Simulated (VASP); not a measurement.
Here is a VASP 6.6.1 calculation.

Contents of POSCAR:

```
CdSe
1.0
    0.0000000000      3.0677809647      3.0677809647
    3.0677809647      0.0000000000      3.0677809647
    3.0677809647      3.0677809647      0.0000000000
Cd Se
1 1
Direct
    0.0000000000      0.0000000000      0.0000000000
    0.2500000000      0.2500000000      0.2500000000
```

INCAR.step1

```
SYSTEM = CdSe
  PREC = Accurate
  ENCUT = 500
  EDIFF = 1E-8
  ISMEAR = 0
  SIGMA = 0.01
  LREAL = .False.
  LASPH = .True.
  NELM = 100
  ALGO = Normal
  LWAVE = .True.
  LCHARG = .False.
  METAGGA = R2SCAN
  LMIXTAU = .True.
```

INCAR.step2

```
SYSTEM = CdSe
  PREC = Accurate
  ENCUT = 500
  EDIFF = 1E-8
  ISMEAR = 0
  SIGMA = 0.01
  LREAL = .False.
  LASPH = .True.
  NELM = 1
  ALGO = Exact
  LWAVE = .True.
  LCHARG = .False.
  METAGGA = R2SCAN
  LMIXTAU = .True.
  NBANDS = 85
  LOPTICS = .True.
  ISTART = 1
```

File INCAR.step3:

```
SYSTEM = CdSe
  PREC = Accurate
  ENCUT = 500
  EDIFF = 1E-8
  ISMEAR = 0
  SIGMA = 0.01
  LREAL = .False.
  LASPH = .True.
  ALGO = EVGW0
  LWAVE = .False.
  LCHARG = .False.
  METAGGA = R2SCAN
  LMIXTAU = .True.
  NELMGW = 1
  NBANDS = 85
  ENCUTGW = 150.0
  NOMEGA = 96
  PRECFOCK = Fast
  ISTART = 1
  NBANDSGW = 17
  OMEGAMAX = 20
```

File KPOINTS:

```
Automatic mesh
0
Gamma
  4 4 4
  0 0 0
```

Potentials or basis: VASP PAW PBE potentials, release 64 (Cd_GW, Se_GW).

Command:

```sh
$ cat potpaw_PBE.64/Cd_GW/POTCAR potpaw_PBE.64/Se_GW/POTCAR > POTCAR
$ cp INCAR.step1 INCAR
$ mpirun -np 1 vasp_std > vasp.out
$ cp INCAR.step2 INCAR
$ mpirun -np 1 vasp_std > vasp.out
$ cp INCAR.step3 INCAR
$ mpirun -np 1 vasp_std > vasp.out
```

Predict the quasiparticle gap.

1.43 eV.

Estimate the least direct quasiparticle gap.

1.43 eV.

Estimate the least direct gap of the starting levels on the mesh.

1.01 eV.

What does it give for the band gap of the starting levels on the mesh?

1.01 eV.

Caveat: the k points lie up to 0.44 Å⁻¹ apart; bands, screening cutoff and mesh are small and nothing is extrapolated, so the quasiparticle values aren't converged; the structure was generated, so it needn't be the stable form of CdSe.

Run time: the VASP run behind this (2 atoms in its input) took 4.8 min (wall time) on one MPI rank of Intel Xeon Platinum 8488C (Sapphire Rapids). The host was shared with other jobs.
